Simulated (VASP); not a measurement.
# Sr8Ti8O23 (a cell with a defect) in VASP: single point with PBE

Aim: the single point of Sr8Ti8O23 (a cell with a defect) with PBE.

All numbers are computed with VASP 6.6.1; they aren't measurements. Logs are shortened: lines on timing, memory, paths and dates and some standing lists are left out, and cuts for length are marked.

### Step 1. The cell of the first run

The cell holds a defect, 39 atoms: a = 7.873 Å, b = 7.873 Å, c = 7.873 Å, α = 90.00°, β = 90.00°, γ = 90.00°.

### Step 2. Single point, PBE (atoms taken out, then relaxed in part)

INCAR

```
ALGO     = Normal         # electronic algorithm
EDIFF    = 1E-6           # SCF threshold, eV
ENCUT    = 520            # plane-wave cutoff, eV
GGA      = PE             # functional
ISIF     = 2              # what is computed and relaxed
ISMEAR   = 0              # smearing method
LASPH    = T              # aspherical terms in the spheres
LCHARG   = F              # write CHGCAR
LREAL    = Auto         
LWAVE    = F              # write WAVECAR
NBANDS   = 182            # bands
NELECT   = 312.0        
NELM     = 100            # most SCF steps
PREC     = Accurate       # precision mode
SIGMA    = 0.02           # smearing width, eV
```

KPOINTS

```
Automatic mesh
0
Gamma
  2 2 2
  0.5 0.5 0.5
```

POSCAR

```
Sr8Ti8O23
1.0
    0.0000000000     -7.8728452165      0.0000000000
    7.8728452165      0.0000000000      0.0000000000
    0.0000000000      0.0000000000      7.8728452165
Sr Ti O
8 8 23
Direct
   -0.0082232765     -0.0082232765      0.0000000000
   -0.0089917838     -0.0089917838      0.5000000000
    0.5082232765     -0.0082232765      0.0000000000
    0.5089917838     -0.0089917838      0.5000000000
   -0.0082232765      0.5082232765      0.0000000000
   -0.0089917838      0.5089917838      0.5000000000
    0.5082232765      0.5082232765      0.0000000000
    0.5089917838      0.5089917838      0.5000000000
    0.2500000000      0.2500000000      0.2673933823
    0.2500000000      0.2500000000      0.7326066177
    0.7500000000      0.2500000000      0.2459899199
    0.7500000000      0.2500000000      0.7540100801
    0.2500000000      0.7500000000      0.2459899199
    0.2500000000      0.7500000000      0.7540100801
    0.7500000000      0.7500000000      0.2501667068
    0.7500000000      0.7500000000      0.7498332932
    0.4927725992      0.2500000000      0.2318181321
    0.4927725992      0.2500000000      0.7681818679
    1.0072274008      0.2500000000      0.2318181321
    1.0072274008      0.2500000000      0.7681818679
    0.4994469973      0.7500000000      0.2515704827
    0.4994469973      0.7500000000      0.7484295173
    1.0005530027      0.7500000000      0.2515704827
    1.0005530027      0.7500000000      0.7484295173
    0.2500000000      0.2500000000      0.5000000000
    0.7500000000      0.2500000000      0.5000000000
    0.7500000000      0.2500000000      0.0000000000
    0.2500000000      0.7500000000      0.5000000000
    0.2500000000      0.7500000000      0.0000000000
    0.7500000000      0.7500000000      0.5000000000
    0.7500000000      0.7500000000      0.0000000000
    0.2500000000      0.4927725992      0.2318181321
    0.2500000000      0.4927725992      0.7681818679
    0.7500000000      0.4994469973      0.2515704827
    0.7500000000      0.4994469973      0.7484295173
    0.2500000000      0.0072274008      0.2318181321
    0.2500000000      0.0072274008      0.7681818679
    0.7500000000      0.0005530027      0.2515704827
    0.7500000000      0.0005530027      0.7484295173
```

Potentials or basis: VASP PAW PBE potentials, release 64 (Sr_sv, Ti_sv, O).

The run is started by

```sh
$ cat potpaw_PBE.64/Sr_sv/POTCAR potpaw_PBE.64/Ti_sv/POTCAR potpaw_PBE.64/O/POTCAR > POTCAR
$ mpirun -np 1 vasp_std > vasp.out
```

OUTCAR:

```text
EDIFF = 1E-6
   ENCUT = 520
   GGA = PE
   ISIF = 2
   ISMEAR = 0
   LASPH = T
   LREAL = Auto
   NELECT = 312.0
   NELM = 100
   PREC = Accurate

 ion  position               nearest neighbor table
   1  0.992  0.992  0.000-  31 2.69  20 2.73  19 2.73  36 2.73  37 2.73  23 2.75  38 2.75  24 2.75
                            39 2.75  29 2.78  27 2.78  16 3.34  15 3.34  12 3.39  13 3.39  14 3.39
   2  0.991  0.991  0.500-  30 2.68  24 2.73  39 2.73  38 2.73  23 2.73  28 2.79  26 2.79  25 2.88
                            36 2.94  37 2.94  19 2.94  20 2.94  15 3.33  16 3.33   9 3.42  10 3.42
   3  0.508  0.992  0.000-  31 2.69  18 2.73  17 2.73  36 2.73  37 2.73  21 2.75  38 2.75  22 2.75
                            39 2.75  29 2.78  27 2.78  16 3.34  15 3.34  12 3.39  13 3.39  14 3.39
   4  0.509  0.991  0.500-  30 2.68  22 2.73  39 2.73  38 2.73  21 2.73  28 2.79  26 2.79  25 2.88
                            36 2.94  37 2.94  17 2.94  18 2.94  15 3.33  16 3.33   9 3.42  10 3.42
   5  0.992  0.508  0.000-  31 2.69  20 2.73  19 2.73  32 2.73  33 2.73  23 2.75  34 2.75  24 2.75
                            35 2.75  29 2.78  27 2.78  16 3.34  15 3.34  12 3.39  13 3.39  14 3.39
   6  0.991  0.509  0.500-  30 2.68  24 2.73  35 2.73  34 2.73  23 2.73  28 2.79  26 2.79  25 2.88
                            32 2.94  33 2.94  19 2.94  20 2.94  15 3.33  16 3.33   9 3.42  10 3.42
   7  0.508  0.508  0.000-  31 2.69  18 2.73  17 2.73  32 2.73  33 2.73  21 2.75  34 2.75  22 2.75
                            35 2.75  29 2.78  27 2.78  16 3.34  15 3.34  12 3.39  13 3.39  14 3.39
   8  0.509  0.509  0.500-  30 2.68  22 2.73  35 2.73  34 2.73  21 2.73  28 2.79  26 2.79  25 2.88
                            32 2.94  33 2.94  17 2.94  18 2.94  15 3.33  16 3.33   9 3.42  10 3.42
   9  0.250  0.250  0.267-  25 1.83  19 1.93  17 1.93  32 1.93  36 1.93   4 3.42   6 3.42   8 3.42
                             2 3.42   3 3.56   7 3.56   1 3.56   5 3.56
  10  0.250  0.250  0.733-  25 1.83  20 1.93  18 1.93  33 1.93  37 1.93   4 3.42   6 3.42   8 3.42
                             2 3.42   3 3.56   7 3.56   1 3.56   5 3.56
  11  0.750  0.250  0.246-  27 1.94  34 1.96  38 1.96  26 2.00  17 2.03  19 2.03   5 3.39   7 3.39
                             1 3.39   3 3.39   4 3.43   8 3.43   2 3.43   6 3.43
  12  0.750  0.250  0.754-  27 1.94  35 1.96  39 1.96  26 2.00  18 2.03  20 2.03   5 3.39   7 3.39
                             1 3.39   3 3.39   4 3.43   8 3.43   2 3.43   6 3.43
  13  0.250  0.750  0.246-  29 1.94  23 1.96  21 1.96  28 2.00  32 2.03  36 2.03   5 3.39   7 3.39
                             1 3.39   3 3.39   4 3.43   8 3.43   2 3.43   6 3.43
  14  0.250  0.750  0.754-  29 1.94  24 1.96  22 1.96  28 2.00  33 2.03  37 2.03   5 3.39   7 3.39
                             1 3.39   3 3.39   4 3.43   8 3.43   2 3.43   6 3.43
  15  0.750  0.750  0.250-  30 1.97  31 1.97  21 1.97  23 1.97  34 1.97  38 1.97   6 3.33   8 3.33
                             2 3.33   4 3.33   7 3.34   1 3.34   5 3.34   3 3.34
  16  0.750  0.750  0.750-  30 1.97  31 1.97  22 1.97  24 1.97  35 1.97  39 1.97   6 3.33   8 3.33
                             2 3.33   4 3.33   7 3.34   1 3.34   5 3.34   3 3.34
  17  0.493  0.250  0.232-   9 1.93  11 2.03   3 2.73   7 2.73   4 2.94   8 2.94
  18  0.493  0.250  0.768-  10 1.93  12 2.03   3 2.73   7 2.73   4 2.94   8 2.94
  19  0.007  0.250  0.232-   9 1.93  11 2.03   1 2.73   5 2.73   2 2.94   6 2.94
  20  0.007  0.250  0.768-  10 1.93  12 2.03   1 2.73   5 2.73   2 2.94   6 2.94
  21  0.499  0.750  0.252-  13 1.96  15 1.97   4 2.73   8 2.73   7 2.75   3 2.75
[... 16 lines left out ...]
  38  0.750  0.001  0.252-  11 1.96  15 1.97   2 2.73   4 2.73   3 2.75   1 2.75
  39  0.750  0.001  0.748-  12 1.96  16 1.97   2 2.73   4 2.73   3 2.75   1 2.75

  LATTYP: Found a simple cubic cell.
 ALAT       =     7.8728452165

  Lattice vectors:

 A1 = (   0.0000000000,  -7.8728452165,   0.0000000000)
 A2 = (   7.8728452165,   0.0000000000,   0.0000000000)
 A3 = (   0.0000000000,   0.0000000000,   7.8728452165)

Analysis of symmetry for initial positions (statically):
=====================================================================
 Subroutine PRICEL returns:
 Original cell was already a primitive cell.

 Routine SETGRP: Setting up the symmetry group for a
 simple cubic supercell.

 Subroutine GETGRP returns: Found 16 space group operations
 (whereof  4 operations were pure point group operations)
 out of a pool of 48 trial point group operations.

The static configuration has the point symmetry C_2v.
 The point group associated with its full space group is D_4h.

Analysis of symmetry for dynamics (positions and initial velocities):
=====================================================================
 Subroutine PRICEL returns:
 Original cell was already a primitive cell.

 Routine SETGRP: Setting up the symmetry group for a
 simple cubic supercell.

 Subroutine GETGRP returns: Found 16 space group operations
 (whereof  4 operations were pure point group operations)
 out of a pool of 48 trial point group operations.

[... 115 lines left out ...]
     0.000000000 -0.063509441  0.000000000     0.500000000  0.000000000  0.000000000
     0.063509441  0.000000000  0.000000000     0.000000000  0.500000000  0.000000000
     0.000000000  0.000000000  0.063509441     0.000000000  0.000000000  0.500000000

  Length of vectors
     0.063509441  0.063509441  0.063509441

  Shift w.r.t. Gamma in fractional coordinates (k-lattice)
     0.500000000  0.500000000  0.500000000

 Subroutine IBZKPT returns following result:
 ===========================================

 Found      1 irreducible k-points:

 Following reciprocal coordinates:
            Coordinates               Weight
  0.250000  0.250000  0.250000      8.000000
   k-points           NKPTS =      1   k-points in BZ     NKDIM =      1   number of bands    NBANDS=    182
   number of dos      NEDOS =    301   number of ions     NIONS =     39
   total plane-waves  NPLWV = 216000
   dimension x,y,z NGX =    60 NGY =   60 NGZ =   60
   dimension x,y,z NGXF=   120 NGYF=  120 NGZF=  120
   ions per type =               8   8  23
   NGX,Y,Z   is equivalent  to a cutoff of  12.67, 12.67, 12.67 a.u.
   NGXF,Y,Z  is equivalent  to a cutoff of  25.34, 25.34, 25.34 a.u.
 SYSTEM =  unknown system
   PREC   = accura    normal or accurate (medium, high low for compatibility)
   ISTART =      0    job   : 0-new  1-cont  2-samecut
   ICHARG =      2    charge: 1-file 2-atom 10-const
   ISPIN  =      1    spin polarized calculation?
   LNONCOLLINEAR =      F non collinear calculations
   LSORBIT =      F    spin-orbit coupling
   LASPH  =      T    aspherical Exc in radial PAW
   ENCUT  =  520.0 eV  38.22 Ry    6.18 a.u.  14.64 14.64 14.64*2*pi/ulx,y,z
   NELM   =    100;   NELMIN=  2; NELMDL= -5     # of ELM steps
   EDIFF  = 0.1E-05   stopping-criterion for ELM
   LREAL  =      T    real-space projection
   EDIFFG = 0.1E-04   stopping-criterion for IOM
   NSW    =      0    number of steps for IOM
   IBRION =     -1    ionic relax: 0-MD 1-quasi-New 2-CG
   NFREE  =      0    steps in history (QN), initial steepest desc. (CG)
   ISIF   =      2    stress and relaxation
   ISYM   =      2    0-nonsym 1-usesym 2-fastsym
   POTIM  = 0.5000    time-step for ionic-motion
   TEBEG  =    0.0;   TEEND  =   0.0 temperature during run
   PSTRESS=    0.0 pullay stress
   NELECT =     312.0000    total number of electrons
   NUPDOWN=      -1.0000    fix difference up-down
   EMIN   =  10.00;   EMAX   =-10.00  energy-range for DOS
   EFERMI =   0.00;   METHOD = LEGACY
   ISMEAR =     0;   SIGMA  =   0.02  broadening in eV -4-tet -1-fermi 0-gaus
   EFERMI_NEDOS =   21; number of points for ismear=-14 and -15
   IALGO  =     38    algorithm
   IMIX   =      4    mixing-type and parameters
     AMIX     =   0.40;   BMIX     =  1.00
     AMIX_MAG =   1.60;   BMIX_MAG =  1.00
  volume/ion in A,a.u.               =      12.51        84.44
  Fermi-wavevector in a.u.,A,eV,Ry     =   1.410354  2.665182 27.063308  1.989097
  Thomas-Fermi vector in A             =   2.532316
   LORBIT       =      0    0 simple, 1 ext, 2 COOP (PROOUT), +10 PAW based schemes
   GGA     = PE    functional components
   LHFCALC =     F    Hartree Fock is set to
   AEXX    =    0.0000 exact exchange contribution
   IVDW    =     0    specifies the selected vdW correction
   LEPSILON=     F    determine dielectric tensor
   LRPA    =     F    only Hartree local field effects (RPA)
 non-spin polarized calculation
 Gauss-broadening in eV      SIGMA  =   0.02
  energy-cutoff  :      520.00
  volume of cell :      487.97
 maximum number of plane-waves:     13154
 NGX is ok and might be reduce to    60

 number of electron     311.9999947 magnetization

 Free energy of the ion-electron system (eV)
  ---------------------------------------------------
  ext. energy  EPLUGINS =         0.00000000
  ---------------------------------------------------
  free energy    TOTEN  =      -322.81415925 eV

  energy without entropy =     -322.81415925  energy(sigma->0) =     -322.81415925

 E-fermi :   3.7785     XC(G=0): -10.9654

 val. band max:        3.6638097545   @ k =   0.2500   0.2500   0.2500
 cond. band min:       6.1330219328   @ k =   0.2500   0.2500   0.2500
 fundamental gap:      2.4692121782
 Fermi energy:         3.7785249545

 k-point     1 :       0.2500    0.2500    0.2500
  band No.  band energies     occupation
      1     -52.7973      2.00000
      2     -52.7951      2.00000
      3     -52.7734      2.00000
      4     -52.7734      2.00000
      5     -52.7724      2.00000
      6     -52.7724      2.00000
[... 160 lines left out ...]
    167       7.2550      0.00000
    168       7.2952      0.00000
 [bands above 168 left out]

------------------------ aborting loop because EDIFF is reached ----------------------------------------

  FORCE on cell =-STRESS in cart. coord.  units (eV):
  Direction    XX          YY          ZZ          XY          YZ          ZX
  --------------------------------------------------------------------------------------
  -------------------------------------------------------------------------------------
  Total      -15.8408792    -15.8408792    -14.2836327     -0.0000000      0.0000000      0.0000000
  in kB      -52.0109426    -52.0109426    -46.8979778     -0.0000000      0.0000000      0.0000000
  external PRESSURE =     -50.3066210 kB  Pullay stress =       0.0000000 kB

 VOLUME and BASIS-vectors are now :
 -----------------------------------------------------------------------------
  energy-cutoff  :      520.00
  volume of cell :      487.97
      direct lattice vectors                 reciprocal lattice vectors
     0.000000000 -7.872845217  0.000000000     0.000000000 -0.127018882  0.000000000
     7.872845217  0.000000000  0.000000000     0.127018882  0.000000000  0.000000000
     0.000000000  0.000000000  7.872845217     0.000000000  0.000000000  0.127018882

 POSITION                                       TOTAL-FORCE (eV/Angst)
 -----------------------------------------------------------------------------------
      7.80810     -7.80810      0.00000         0.010274     -0.010274      0.000000
      7.80205     -7.80205      3.93642         0.018765     -0.018765      0.000000
      7.80810     -4.00116      0.00000         0.010274      0.010274      0.000000
      7.80205     -4.00721      3.93642         0.018765      0.018765      0.000000
      4.00116     -7.80810      0.00000        -0.010274     -0.010274      0.000000
      4.00721     -7.80205      3.93642        -0.018765     -0.018765      0.000000
[... 31 lines left out ...]
      0.00435     -5.90463      1.98058        -0.008298     -0.000000      0.009636
      0.00435     -5.90463      5.89227        -0.008298     -0.000000     -0.009636
 -----------------------------------------------------------------------------------
    total drift:                               -0.000000      0.000000      0.000000

  FREE ENERGIE OF THE ION-ELECTRON SYSTEM (eV)
  ---------------------------------------------------
  free  energy   TOTEN  =      -322.8141592518 eV

  energy  without entropy=     -322.8141592518  energy(sigma->0) =     -322.81415925
```

It took 6 min on 1 thread of Intel Xeon Platinum 8375C at 2.90GHz (Ice Lake), shared host; peak memory 0.51 GiB.

What came out:

| Item | Value |
| --- | --- |
| Free energy | -322.8142 eV |
| Largest force | 0.045 eV/Å |

Forces on the atoms (eV/Å):
```
Sr   0.010 -0.010  0.000
Sr   0.019 -0.019  0.000
Sr   0.010  0.010  0.000
Sr   0.019  0.019  0.000
Sr  -0.010 -0.010  0.000
Sr  -0.019 -0.019  0.000
Sr  -0.010  0.010  0.000
Sr  -0.019  0.019  0.000
Ti   0.000  0.000 -0.035
Ti   0.000  0.000  0.035
Ti   0.000  0.000  0.045
Ti   0.000  0.000 -0.045
Ti   0.000  0.000  0.045
Ti   0.000  0.000 -0.045
Ti   0.000  0.000  0.019
Ti   0.000  0.000 -0.019
O    0.000 -0.030 -0.003
O    0.000 -0.030  0.003
O    0.000  0.030 -0.003
O    0.000  0.030  0.003
O    0.000 -0.008  0.010
O    0.000 -0.008 -0.010
O    0.000  0.008  0.010
O    0.000  0.008 -0.010
O    0.000  0.000  0.000
O    0.000  0.000  0.000
O    0.000  0.000  0.000
O    0.000  0.000  0.000
O    0.000  0.000  0.000
O    0.000  0.000  0.000
O    0.000  0.000  0.000
O    0.030  0.000 -0.003
O    0.030  0.000  0.003
O    0.008  0.000  0.010
O    0.008  0.000 -0.010
O   -0.030  0.000 -0.003
O   -0.030  0.000  0.003
O   -0.008  0.000  0.010
O   -0.008  0.000 -0.010
```

Levels at points of the mesh, in eV from the Fermi level:
| k point | band 152 | band 153 | band 154 | band 155 | band 156 | band 157 | band 158 | band 159 | band 160 | band 161 |
| --- | --- | --- | --- | --- | --- | --- | --- | --- | --- | --- |
| (0.25, 0.25, 0.25) | -0.55 | -0.28 | -0.26 | -0.15 | -0.11 | 2.35 | 2.42 | 2.46 | 2.51 | 2.53 |

Caveat: the cell carries a net charge on a neutralising background, which shifts energy and pressure; the cell differs from its parent crystal (atoms taken out, then relaxed in part); the cell is charged against a uniform background, so pressure and absolute levels hang on convention.
